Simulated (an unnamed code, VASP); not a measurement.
# TaN: VASP beside the unnamed code

The input POSCAR:

```
TaN
1.0
    5.2024855500      0.0000000000      0.0000000000
   -2.6012427800      4.5054846500      0.0000000000
    0.0000000000      0.0000000000      2.9075295600
Ta N
3 3
Direct
    0.3333333300      0.6666666700      0.5000000000
    0.6666666700      0.3333333300      0.5000000000
    0.0000000000      0.0000000000      0.0000000000
    0.3923998700      0.0000000000      0.0000000000
    0.6076001300      0.6076001300      0.0000000000
    0.0000000000      0.3923998700      0.0000000000
```

INCAR.step1

```
PREC = Accurate
ENCUT = 770
ISMEAR = -1
SIGMA = 0.1
LREAL = False
LASPH = True
NELM = 120
NBANDS = 36
GGA = PE
ALGO = Normal
EDIFF = 1E-5
LWAVE = True
LCHARG = False
GGA_COMPAT = False
```

The input INCAR.step2:

```
PREC = Accurate
ENCUT = 770
EDIFF = 1E-6
ISMEAR = -1
SIGMA = 0.1
LREAL = False
LASPH = True
NELM = 120
ALGO = Normal
ISIF = 2
LWAVE = False
LCHARG = False
METAGGA = R2SCAN
LMIXTAU = True
NBANDS = 36
ISTART = 1
GGA_COMPAT = False
```

The input KPOINTS:

```
regular mesh
0
Gamma
  8 8 12
```

Input for the unnamed code:

```yaml
crystal:
  lattice:
    - [5.20248555, 0.0, 0.0]
    - [-2.60124278, 4.50548465, 0.0]
    - [0.0, 0.0, 2.90752956]
  atoms:
    - { symbol: Ta, position: [0.33333333, 0.66666667, 0.5] }
    - { symbol: Ta, position: [0.66666667, 0.33333333, 0.5] }
    - { symbol: Ta, position: [0.0, 0.0, 0.0] }
    - { symbol: "N", position: [0.39239987, 0.0, 0.0] }
    - { symbol: "N", position: [0.60760013, 0.60760013, 0.0] }
    - { symbol: "N", position: [0.0, 0.39239987, 0.0] }
  symmetry: { tolerance: 0.0003 }
hamiltonian:
  xc: r2scan
  pseudopotentials: { kind: paw, paw: { folder: soft_1 } }
basis:
  ecutwfc: 500
magnetization:
  spin_polarized: false
scf:
  occupations: { method: fermi_dirac, width: 0.1 }
kpoints:
  mp_grid: { grid: [8, 8, 12], shift: [0, 0, 0] }
  band_path:
    path:
      - [0.0, 0.0, 0.0]
      - [0.5, 0.0, 0.0]
      - [0.33333333, 0.33333333, 0.0]
      - [0.0, 0.0, 0.0]
      - [0.0, 0.0, 0.5]
      - [0.5, 0.0, 0.5]
      - [0.33333333, 0.33333333, 0.5]
      - [0.0, 0.0, 0.5]
      - [0.5, 0.0, 0.5]
      - [0.5, 0.0, 0.0]
      - [0.33333333, 0.33333333, 0.5]
    npoints: 11
output:
  forces: true
  stress: true
  eigenvalues: true
  bader: true
  populations: true
  elf: true
  write_potential: true
  write_density: true
  volumetric_format: npy
  dos:
    e_range: [-12, 8]
    de: 0.05
    projected: { site_lists: { "N": ["N"], Ta: [Ta] } }
```

Alike in both runs: task single point; functional r2SCAN; k mesh 8 × 8 × 12; occupations fermi-dirac, width 0.1 eV; no spin polarisation.

```csv
,VASP,unnamed code
version,VASP 6.6.1,unnamed code
potentials or method,"VASP PAW PBE potentials, release 64 (Ta_sv_GW, N)",PAW plane waves
plane-wave cutoff (eV),770,500
valence electrons in the cell,54,54
```

|  | VASP | unnamed code | unnamed code less VASP |
| --- | --- | --- | --- |
| pressure (GPa) | 0.2 | 0.0 | -0.14 |
| traceless stress, the component that is largest in VASP (GPa) | 0.34 | 0.48 | +0.138 |

VASP's potentials were made for PBE, not for r2SCAN. The functional is the same, so the differences come from potentials, cutoffs and numerics.

Spin-orbit coupling is off throughout.

How long it took:

|  | VASP | unnamed code |
| --- | --- | --- |
| wall time | not given | 61 s |
| run on | 1 core | 2 threads |
| processor | Intel Xeon 6975P-C (Granite Rapids) | Intel Xeon Platinum 8375C (Ice Lake) |
| launch command | `mpirun -np 1 vasp_std > vasp.out` | `dft run input.yaml --threads 2 --pin off --max-ram 5632MiB --backend cpu --events-out ev --progress --plain --runs-dir out` |

Each run was timed once on a host shared with other jobs, which can slow it. A run may also have computed things that aren't shown. The unnamed code was a development build.
